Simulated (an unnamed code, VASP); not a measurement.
# SrC2: VASP beside the unnamed code

File INCAR:

```
SYSTEM = SrC2
PREC = Accurate
ENCUT = 520
EDIFF = 1E-6
ISMEAR = -1
SIGMA = 0.05
LREAL = .FALSE.
LASPH = .TRUE.
NELM = 80
ALGO = Normal
ISIF = 2
LWAVE = .FALSE.
LCHARG = .TRUE.
GGA = CA
LELF = .TRUE.
LVHAR = .TRUE.
NBANDS = 16
```

KPOINTS

```
Automatic mesh
0
G
  12 12 12
  0 0 0
```

Contents of POSCAR:

```
SrC2
1.0
   -1.7924386806      1.7924386806      3.1192008689
    1.7924386806     -1.7924386806      3.1192008689
    1.7924386806      1.7924386806     -3.1192008689
Sr C
1 2
Direct
    0.0000000000      0.0000000000      0.0000000000
    0.4008310308      0.4008310308      0.0000000000
    0.5991689692      0.5991689692      0.0000000000
```

Input for the unnamed code:

```yaml
crystal:
  lattice:
    - [-1.7924386806, 1.7924386806, 3.1192008689]
    - [1.7924386806, -1.7924386806, 3.1192008689]
    - [1.7924386806, 1.7924386806, -3.1192008689]
  atoms:
    - { symbol: Sr, position: [0.0, 0.0, 0.0] }
    - { symbol: C, position: [0.4008310308, 0.4008310308, 0.0] }
    - { symbol: C, position: [0.5991689692, 0.5991689692, 0.0] }
kpoints:
  mp_grid: { grid: [12, 12, 12] }
  band_path:
    path:
      - [0.0, 0.0, 0.0]
      - [0.0, 0.0, 0.5]
      - [0.25, 0.25, 0.25]
      - [0.0, 0.5, 0.0]
      - [0.0, 0.0, 0.0]
      - [0.5, 0.5, -0.5]
      - [0.3325547254, 0.6674452746, -0.3325547254]
      - [-0.3325547254, 0.3325547254, 0.3325547254]
      - [0.0, 0.0, 0.0]
    npoints: 6
scf:
  occupations: { method: fermi_dirac, width: 0.05 }
hamiltonian:
  xc: lda
  pseudopotentials: { kind: paw }
output:
  forces: true
  stress: true
  eigenvalues: true
  populations: true
```

Change from the starting cell: volume scaled by 0.7, PAW files.

Alike in both runs: task single point; functional LDA; k mesh 12 × 12 × 12; occupations fermi-dirac, width 0.05 eV; no spin polarisation.

```csv
,VASP,unnamed code
version,VASP 6.6.1,unnamed code
potentials or method,"VASP PAW LDA potentials, release 64 (Sr_sv, C)","PAW with the unnamed code's default frozen-core files, scalar-relativistic"
plane-wave cutoff (eV),520,420
valence electrons in the cell,18,18
```

VASP gave:

```
pressure (GPa)                                                : 31.3
traceless stress, the component that is largest in VASP (GPa) : 0.50
rms of the force components (eV/Å)                            : 0.049
```

Question: Which values does the unnamed code return?

Answer: Pressure (GPa): 30.3; traceless stress, the component that is largest in VASP (GPa): 0.15; rms of the force components (eV/Å): 0.004.

LDA's correlation is that of Perdew and Zunger in VASP and of Perdew and Wang (1992) in the unnamed code. Atom by atom the forces differ by 0.054 eV/Å (rms over components). Both programs put the cell under a high pressure, so it lies far from rest at this level.

Run times:

|  | VASP | unnamed code |
| --- | --- | --- |
| wall time | not given | 5.5 s |
| run on | 1 core | 1 thread |
| processor | Intel Xeon Platinum 8488C (Sapphire Rapids) | Arm Neoverse V2 |
| launch command | `mpirun -np 1 vasp_std > vasp.out` | `dft run input.yaml --threads 1 --pin off --max-ram 3072MiB --backend cpu --events-out ev --progress --plain --runs-dir out` |

Each time is that of a single run on a shared host, so it is rough. A time includes anything else that the run computed. The unnamed code was a development build. These times show the scale of the cost.
